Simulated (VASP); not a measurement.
# SiSn3O8: single point with r2SCAN

The system is SiSn3O8.

```xyz
12
Lattice="3.2646 -3.2571 0.0000 3.2646 3.2571 0.0000 0.0000 0.0000 6.1546" Properties=species:S:1:pos:R:3 pbc="T T T"
Sn    3.2646    0.0000    1.6061
Sn    0.0000    0.0000    0.0000
Sn    3.2646    0.0000    4.5485
O     1.1992    0.0000    1.7089
O     5.3301    0.0000    1.7089
O     3.2646   -1.2529    0.0000
O     3.2646    1.2529    0.0000
O     1.1992    0.0000    4.4457
O     5.3301    0.0000    4.4457
O     3.2646   -1.4235    3.0773
O     3.2646    1.4235    3.0773
Si    0.0000    0.0000    3.0773
```

```yaml
Program: VASP 6.6.1
Task: single point
Functional: r2SCAN
Potentials_or_basis: VASP PAW PBE potentials, release 64 (Sn_d, O, Si)
Cutoff: 520 eV
k_mesh: 6 × 6 × 4
Occupations: gaussian, width 0.01 eV
Spin: no spin polarisation
Dipole_correction: no
Further_INCAR_settings: ALGO = Normal; EDIFF = 1e-07; NBANDS = 59
```

```
Pressure               : 1.0 GPa
Largest force          : 0.095 eV/Å
Band gap on the k mesh : 2.13 eV
```

Forces on the atoms (eV/Å):
```
Sn   0.000  0.000  0.005
Sn   0.000  0.000  0.000
Sn   0.000  0.000 -0.005
O   -0.003  0.000  0.026
O    0.003  0.000  0.026
O    0.000 -0.011  0.000
O    0.000  0.011  0.000
O   -0.003  0.000 -0.026
O    0.003  0.000 -0.026
O    0.000 -0.095  0.000
O    0.000  0.095  0.000
Si   0.000  0.000  0.000
```

Stress tensor (GPa, compression positive):
```
0.76 0.00 0.00
0.00 0.95 0.00
0.00 0.00 1.41
```

Levels at points of the mesh, in eV from the valence-band top:
| k point | band 43 | band 44 | band 45 | band 46 | band 47 | band 48 | band 49 | band 50 | band 51 | band 52 |
| --- | --- | --- | --- | --- | --- | --- | --- | --- | --- | --- |
| (0.00, 0.00, 0.00) | -1.57 | -1.25 | -0.92 | -0.71 | 0.00 | 2.13 | 5.72 | 6.36 | 6.72 | 7.65 |
| (0.50, 0.00, 0.00) | -1.48 | -1.21 | -0.72 | -0.67 | -0.57 | 5.00 | 5.00 | 6.87 | 7.15 | 7.95 |
| (0.50, 0.50, 0.00) | -1.60 | -1.16 | -0.96 | -0.87 | -0.79 | 4.53 | 5.31 | 5.46 | 7.13 | 7.83 |
| (0.00, 0.00, 0.50) | -1.15 | -1.06 | -0.85 | -0.70 | -0.29 | 4.33 | 4.82 | 7.01 | 7.60 | 9.02 |
| (0.50, 0.00, 0.50) | -1.47 | -1.13 | -1.04 | -0.84 | -0.63 | 5.81 | 5.95 | 6.07 | 8.18 | 8.42 |
| (0.50, 0.50, 0.50) | -1.20 | -0.97 | -0.92 | -0.79 | -0.78 | 5.18 | 5.65 | 5.65 | 7.79 | 8.58 |

It took 25 min on 1 thread of Intel(R) Xeon(R) Processor (Emerald Rapids), on a shared host, peak memory 0.4 GiB.

Caveat: the PAW data sets were made with another functional, which shifts forces and pressure a little; spin-orbit coupling is left out, which moves the levels of the heavy elements.
